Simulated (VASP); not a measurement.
TiSi12N16 (a cell with a defect), 29 atoms in the cell. The cell holds a defect, 29 atoms: a = 7.663 Å, b = 7.663 Å, c = 5.852 Å, α = 90.00°, β = 90.00°, γ = 120.00°. 

| Property | Result |
| --- | --- |
| Program | VASP 6.6.1 |
| Task | single point |
| Functional | PBE |
| Potentials or basis | VASP PAW PBE potentials, release 64 (Si, N, Ti_sv) |
| Cutoff | 520 eV |
| k mesh | 2 × 2 × 2, shifted |
| Occupations | fermi-dirac, width 0.01 eV |
| Spin | no spin polarisation |
| Dipole correction | no |
| Further INCAR settings | LREAL = Auto; ALGO = Normal; EDIFF = 1e-06; NBANDS = 90; ISYM = -1 |

Potentials or basis: VASP PAW PBE potentials, release 64 (Si, N, Ti_sv).

The run is started by

```bash
$ cat potpaw_PBE.64/Si/POTCAR potpaw_PBE.64/N/POTCAR potpaw_PBE.64/Ti_sv/POTCAR > POTCAR
$ mpirun -np 1 vasp_std > vasp.out
```

Hardware: 1 thread of Intel(R) Xeon(R) 6975P-C (Granite Rapids) (shared host).

Q: How long does it take, and how much memory?

A: It took 2.8 min on 1 thread of Intel(R) Xeon(R) 6975P-C (Granite Rapids) (shared host), peak memory 0.44 GiB. Counts: scf iterations 17, k points 4.
